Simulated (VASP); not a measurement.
# P (I4_1/amd) in VASP: further runs

Runs on P. Level: PBE. Tasks: relaxation of cell and atoms, single point.

Program: VASP 6.6.1. These are calculated values, not measurements. Logs are shortened: lines on timing, memory, paths and dates and some standing lists are left out, and cuts for length are marked.

**1. The cell of the first run**

The structure is tetragonal, space group I4_1/amd (No. 141). The conventional cell has a = 4.028 Å, b = 4.028 Å, c = 2.215 Å, α = 90.00°, β = 90.00°, γ = 90.00°. P (site symmetry -4m2) has 10 P at 2.09 to 2.61 Å within 2.8 Å.

**2. Relaxation of cell and atoms, PBE, target pressure 120 GPa, at which the enthalpy is minimised**

Input file INCAR:

```
SYSTEM = P
PREC = Accurate ; ENCUT = 600
EDIFF = 1E-6 ; ISMEAR = -1
SIGMA = 0.08 ; LREAL = .FALSE.
LASPH = .TRUE. ; NELM = 100
ALGO = Normal ; ISIF = 3
LWAVE = .FALSE. ; LCHARG = .FALSE.
GGA = PE ; IBRION = 2
NSW = 60 ; EDIFFG = -0.005
PSTRESS = 1200.0
```

Input file KPOINTS:

```
Automatic mesh
0
G
  19 19 19
  0 0 0
```

Input file POSCAR:

```
P
1.0
   -2.0139834584      2.0139834584      1.1076909021
    2.0139834584     -2.0139834584      1.1076909021
    2.0139834584      2.0139834584     -1.1076909021
P
2
Direct
   -0.3750000000     -0.1250000000     -0.2500000000
    0.3750000000      0.1250000000      0.2500000000
```

Potentials or basis: VASP PAW PBE potentials, release 64 (P).

Run with:

```sh
> cat potpaw_PBE.64/P/POTCAR > POTCAR
> mpirun -np 1 vasp_std > vasp.out
```

OUTCAR:

```text
SYSTEM = P
   PREC = Accurate
   ENCUT = 600
   EDIFF = 1E-6
   ISMEAR = -1
   LREAL = .FALSE.
   LASPH = .TRUE.
   NELM = 100
   ISIF = 3
   GGA = PE
   IBRION = 2
   NSW = 60
   EDIFFG = -0.005
   PSTRESS = 1200.0

 ion  position               nearest neighbor table
   1  0.625  0.875  0.750-   2 2.09   2 2.09   2 2.09   2 2.09   2 2.61   2 2.61   2 2.61   2 2.61

   2  0.375  0.125  0.250-   1 2.09   1 2.09   1 2.09   1 2.09   1 2.61   1 2.61   1 2.61   1 2.61

  LATTYP: Found a body centered tetragonal cell.
 ALAT       =     4.0279669168
 C/A-ratio  =     0.5500000000

  Lattice vectors:

 A1 = (  -2.0139834584,   2.0139834584,   1.1076909021)
 A2 = (   2.0139834584,  -2.0139834584,   1.1076909021)
 A3 = (   2.0139834584,   2.0139834584,  -1.1076909021)

Analysis of symmetry for initial positions (statically):
=====================================================================
 Subroutine PRICEL returns:
 Original cell was already a primitive cell.

 Routine SETGRP: Setting up the symmetry group for a
 body centered tetragonal supercell.

 Subroutine GETGRP returns: Found 16 space group operations
 (whereof  4 operations were pure point group operations)
 out of a pool of 16 trial point group operations.

The static configuration has the point symmetry C_2h.
 The point group associated with its full space group is D_4h.

Analysis of symmetry for dynamics (positions and initial velocities):
=====================================================================
 Subroutine PRICEL returns:
 Original cell was already a primitive cell.

 Routine SETGRP: Setting up the symmetry group for a
 body centered tetragonal supercell.

 Subroutine GETGRP returns: Found 16 space group operations
 (whereof  4 operations were pure point group operations)
 out of a pool of 16 trial point group operations.

The dynamic configuration has the point symmetry C_2h.
 The point group associated with its full space group is D_4h.

 Subroutine INISYM returns: Found 16 space group operations
 (whereof  4 operations are pure point group operations),
 and found     1 'primitive' translations

----------------------------------------------------------------------------------------

                                     Primitive cell

  volume of cell :      17.9718

  direct lattice vectors                    reciprocal lattice vectors
    -2.013983458  2.013983458  1.107690902     0.000000000  0.248264204  0.451389462
     2.013983458 -2.013983458  1.107690902     0.248264204  0.000000000  0.451389462
     2.013983458  2.013983458 -1.107690902     0.248264204  0.248264204  0.000000000

  length of vectors
     3.056016668  3.056016668  3.056016668     0.515157802  0.515157802  0.351098604

  position of ions in fractional coordinates (direct lattice)
     0.625000000  0.875000000  0.750000000
     0.375000000  0.125000000  0.250000000

  ion indices of the primitive-cell ions
   primitive index   ion index
                 1           1
                 2           2

----------------------------------------------------------------------------------------

 KPOINTS: Automatic mesh

Automatic generation of k-mesh.
 Grid dimensions read from file:
 generate k-points for:   19   19   19

 Generating k-lattice:

  Cartesian coordinates                     Fractional coordinates (reciprocal lattice)
     0.000000000  0.013066537  0.023757340     0.052631579  0.000000000  0.000000000
     0.013066537  0.000000000  0.023757340     0.000000000  0.052631579  0.000000000
     0.013066537  0.013066537  0.000000000     0.000000000  0.000000000  0.052631579

  Length of vectors
     0.027113569  0.027113569  0.018478874

  Shift w.r.t. Gamma in fractional coordinates (k-lattice)
     0.000000000  0.000000000  0.000000000

 Subroutine IBZKPT returns following result:
 ===========================================

 Found    550 irreducible k-points:

 Following reciprocal coordinates:
            Coordinates               Weight
  0.000000  0.000000  0.000000      1.000000
  0.052632 -0.000000  0.000000      8.000000
  0.105263 -0.000000  0.000000      8.000000
  0.157895 -0.000000  0.000000      8.000000
  0.210526 -0.000000  0.000000      8.000000
  0.263158 -0.000000  0.000000      8.000000
[... 16 lines left out ...]
 -0.315789  0.052632  0.000000     16.000000
 -0.263158  0.052632 -0.000000     16.000000
 [... further k-points ...]
   k-points           NKPTS =    550   k-points in BZ     NKDIM =    550   number of bands    NBANDS=      9
   number of dos      NEDOS =    301   number of ions     NIONS =      2
   total plane-waves  NPLWV =  13824
   dimension x,y,z NGX =    24 NGY =   24 NGZ =   24
   dimension x,y,z NGXF=    48 NGYF=   48 NGZF=   48
   ions per type =               2
   NGX,Y,Z   is equivalent  to a cutoff of  13.06, 13.06, 13.06 a.u.
   NGXF,Y,Z  is equivalent  to a cutoff of  26.11, 26.11, 26.11 a.u.
 SYSTEM =  P
   PREC   = accura    normal or accurate (medium, high low for compatibility)
   ISTART =      0    job   : 0-new  1-cont  2-samecut
   ICHARG =      2    charge: 1-file 2-atom 10-const
   ISPIN  =      1    spin polarized calculation?
   LNONCOLLINEAR =      F non collinear calculations
   LSORBIT =      F    spin-orbit coupling
   LASPH  =      T    aspherical Exc in radial PAW
   ENCUT  =  600.0 eV  44.10 Ry    6.64 a.u.   6.10  6.10  6.10*2*pi/ulx,y,z
   NELM   =    100;   NELMIN=  2; NELMDL= -5     # of ELM steps
   EDIFF  = 0.1E-05   stopping-criterion for ELM
   LREAL  =      F    real-space projection
   EDIFFG = -.5E-02   stopping-criterion for IOM
   NSW    =     60    number of steps for IOM
   IBRION =      2    ionic relax: 0-MD 1-quasi-New 2-CG
   NFREE  =      1    steps in history (QN), initial steepest desc. (CG)
   ISIF   =      3    stress and relaxation
   ISYM   =      2    0-nonsym 1-usesym 2-fastsym
   POTIM  = 0.5000    time-step for ionic-motion
   TEBEG  =    0.0;   TEEND  =   0.0 temperature during run
   PSTRESS= 1200.0 pullay stress
   NELECT =      10.0000    total number of electrons
   NUPDOWN=      -1.0000    fix difference up-down
   EMIN   =  10.00;   EMAX   =-10.00  energy-range for DOS
   EFERMI =   0.00;   METHOD = LEGACY
   ISMEAR =    -1;   SIGMA  =   0.08  broadening in eV -4-tet -1-fermi 0-gaus
   EFERMI_NEDOS =   21; number of points for ismear=-14 and -15
   IALGO  =     38    algorithm
   IMIX   =      4    mixing-type and parameters
     AMIX     =   0.40;   BMIX     =  1.00
     AMIX_MAG =   1.60;   BMIX_MAG =  1.00
  volume/ion in A,a.u.               =       8.99        60.64
  Fermi-wavevector in a.u.,A,eV,Ry     =   1.346516  2.544545 24.668779  1.813104
  Thomas-Fermi vector in A             =   2.474341
   LORBIT       =      0    0 simple, 1 ext, 2 COOP (PROOUT), +10 PAW based schemes
   GGA     = PE    functional components
   LHFCALC =     F    Hartree Fock is set to
   AEXX    =    0.0000 exact exchange contribution
   IVDW    =     0    specifies the selected vdW correction
   LEPSILON=     F    determine dielectric tensor
   LRPA    =     F    only Hartree local field effects (RPA)
 conjugate gradient relaxation of ions
 non-spin polarized calculation
  energy-cutoff  :      600.00
  volume of cell :       17.97
 maximum number of plane-waves:       616
   NGX = 13   NGY = 13   NGZ = 13

--------------------------------------- Ionic step        1  -------------------------------------------

 number of electron      10.0000000 magnetization

 number of electron       9.9999999 magnetization

 Free energy of the ion-electron system (eV)
  ---------------------------------------------------
  ext. energy  EPLUGINS =         0.00000000
  ---------------------------------------------------
  free energy    TOTEN  =        -6.94818364 eV

  energy without entropy =       -6.93363928  energy(sigma->0) =       -6.94091146

------------------------ aborting loop because EDIFF is reached ----------------------------------------

  FORCE on cell =-STRESS in cart. coord.  units (eV):
  Direction    XX          YY          ZZ          XY          YZ          ZX
  --------------------------------------------------------------------------------------
  -------------------------------------------------------------------------------------
  Total       14.3456262     14.3456262     12.1429674     -0.0000000     -0.0000000      0.0000000
  in kB     1278.9092061   1278.9092061   1082.5426895     -0.0000000     -0.0000000      0.0000000
  external PRESSURE =      13.4537006 kB  Pullay stress =    1200.0000000 kB
[... 289 lines left out ...]
  enthalpy is  TOTEN    =         6.4783203019 eV   P V=       13.4730461789

--------------------------------------- Ionic step        9  -------------------------------------------

 number of electron      10.0000000 magnetization

 Free energy of the ion-electron system (eV)
  ---------------------------------------------------
  ext. energy  EPLUGINS =         0.00000000
  ---------------------------------------------------
  free energy    TOTEN  =        -6.99699556 eV

  energy without entropy =       -6.98392165  energy(sigma->0) =       -6.99045861

 E-fermi :  18.1463     XC(G=0): -13.5977

 val. band max:       18.1381959895   @ k =  -0.0526   0.1579   0.0526
 cond. band min:      18.1539583432   @ k =   0.1579   0.1053   0.1053
 fundamental gap:      0.0157623537
 Fermi energy:        18.1462932275

 k-point     1 :       0.0000    0.0000    0.0000
  band No.  band energies     occupation
      1      -4.4319      2.00000
      2      10.5788      2.00000
      3      10.5788      2.00000
      4      12.1258      2.00000
      5      15.7085      2.00000
      6      24.4349      0.00000
      7      26.8406      0.00000
      8      26.8406      0.00000
      9      27.5918      0.00000
[... 265 lines left out ...]
 k-point    24 :      -0.2632    0.0526   -0.0000
  band No.  band energies     occupation
      1      -2.4734      2.00000
      2       8.4806      2.00000
      3      10.3095      2.00000
      4      15.8453      2.00000
      5      19.1004      0.00001
      6      19.5683      0.00000
      7      20.3312      0.00000
      8      23.2993      0.00000
      9      24.1844      0.00000

 [... further k-points ...]
[... 5 lines left out ...]
  --------------------------------------------------------------------------------------
  -------------------------------------------------------------------------------------
  Total       13.4784922     13.4784922     13.4813782     -0.0000000      0.0000000     -0.0000000
  in kB     1200.2834717   1200.2834717   1200.5404675     -0.0000000      0.0000000     -0.0000000
  external PRESSURE =       0.3691370 kB  Pullay stress =    1200.0000000 kB
[... 17 lines left out ...]
  FREE ENERGIE OF THE ION-ELECTRON SYSTEM (eV)
  ---------------------------------------------------
  free  energy   TOTEN  =        -6.9969955638 eV

  energy  without entropy=       -6.9839216541  energy(sigma->0) =       -6.99045861

  enthalpy is  TOTEN    =         6.4783134545 eV   P V=       13.4753090182

 reached required accuracy - stopping structural energy minimisation
```

Wall time 1.8 min (1 thread of Intel Xeon 6975P-C (Granite Rapids), shared host); peak memory 0.22 GiB.

What came out:

```
Free energy                                                : -6.9970 eV
Relaxed volume                                             : 9.00 Å³/atom
Relaxed cell                                               : a = 3.082 Å, b = 3.082 Å, c = 3.082 Å, α = 97.05°, β = 97.05°, γ = 138.97°
Space group after relaxing (to 0.1 Å)                      : I4_1/amd (No. 141)
Energy change on relaxing (the run minimises the enthalpy) : -24.4 meV/atom
Ionic steps                                                : 9
Pressure after relaxing                                    : 120.0 GPa
Band gap on the k mesh                                     : zero (bands 5 and 6 overlap by 8.13 eV)
```

Step by step:
```tsv
step	energy change (eV)	largest force (eV/Å)	pressure (GPa)	volume (Å³)
1	0.0000	0.0000	121.35	17.97
2	-0.1601	0.0000	115.69	18.15
3	-0.1316	0.0000	116.81	18.10
4	-0.1292	0.0000	116.90	18.10
5	0.1863	0.0000	129.38	17.69
6	-0.0531	0.0000	119.87	18.00
7	-0.0515	0.0000	119.92	18.00
8	-0.0465	0.0000	120.12	17.99
9	-0.0488	0.0000	120.04	17.99
```

Final structure:
```
P
1.0
    -2.04086    2.04086    1.07989
     2.04086   -2.04086    1.07989
     2.04086    2.04086   -1.07989
P
2
Direct
  0.62500 0.87500 0.75000
  0.37500 0.12500 0.25000
```

Caveat: the cell is relaxed towards a set pressure, so the run minimises the enthalpy, not the energy.

**3. Relaxation of cell and atoms, PBE, target pressure 120 GPa, at which the enthalpy is minimised**

This run uses another cell than the first one, of 9.03 Å³/atom.

Input file INCAR:

```
SYSTEM = P
PREC = Accurate ; ENCUT = 600
EDIFF = 1E-7 ; ISMEAR = -1
SIGMA = 0.08 ; LREAL = .FALSE.
LASPH = .TRUE. ; NELM = 100
ALGO = Normal ; ISIF = 3
LWAVE = .FALSE. ; LCHARG = .FALSE.
GGA = PE ; IBRION = 2
NSW = 32 ; EDIFFG = -0.005
PSTRESS = 1200.0
```

KPOINTS is that of step 2.

Input file POSCAR:

```
P
1.0
   -2.0431175990      2.0431175990      1.0813427296
    2.0431175990     -2.0431175990      1.0813427296
    2.0431175990      2.0431175990     -1.0813427296
P
2
Direct
   -0.3750000000     -0.1250000000     -0.2500000000
    0.3750000000      0.1250000000      0.2500000000
```

Potentials or basis: VASP PAW PBE potentials, release 64 (P).

Run with:

```sh
> cat potpaw_PBE.64/P/POTCAR > POTCAR
> mpirun -np 1 vasp_std > vasp.out
```

It took 2 min on 1 thread of Intel Xeon 6975P-C (Granite Rapids), shared host; peak memory 0.23 GiB.

The run converged. Its results:

- Free energy: -6.9979 eV
- Relaxed volume: 9.00 Å³/atom
- Relaxed cell: a = 3.082 Å, b = 3.082 Å, c = 3.082 Å, α = 97.06°, β = 97.06°, γ = 138.97°
- Space group after relaxing (to 0.1 Å): I4_1/amd (No. 141)
- Energy change on relaxing (the run minimises the enthalpy): +23.4 meV/atom
- Ionic steps: 3
- Pressure after relaxing: 120.0 GPa
- Band gap on the k mesh: zero (bands 5 and 6 overlap by 8.13 eV)

The path:
| step | energy change (eV) | largest force (eV/Å) | pressure (GPa) | volume (Å³) |
| --- | --- | --- | --- | --- |
| 1 | 0.0000 | 0.0000 | 118.18 | 18.06 |
| 2 | 0.2031 | 0.0000 | 126.18 | 17.79 |
| 3 | 0.0468 | 0.0000 | 120.01 | 17.99 |

Final structure:
```cif
data_structure
_symmetry_space_group_name_H-M 'P 1'
_symmetry_Int_Tables_number 1
_cell_length_a 3.0816
_cell_length_b 3.0816
_cell_length_c 3.0816
_cell_angle_alpha 97.055
_cell_angle_beta 97.055
_cell_angle_gamma 138.969
_cell_volume 17.99
loop_
_atom_site_label
_atom_site_type_symbol
_atom_site_fract_x
_atom_site_fract_y
_atom_site_fract_z
_atom_site_occupancy
P1 P 0.62500 0.87500 0.75000 1
P2 P 0.37500 0.12500 0.25000 1
```

Levels at points of the mesh, in eV from the Fermi level:
```tsv
k point	band 1	band 2	band 3	band 4	band 5	band 6	band 7	band 8	band 9
(0.00, 0.00, 0.00)	-22.58	-7.57	-7.57	-6.02	-2.44	6.29	8.70	8.70	9.45
```

Caveat: the cell is relaxed towards a set pressure, so the run minimises the enthalpy, not the energy.

(Continued in part 2 of 2.)
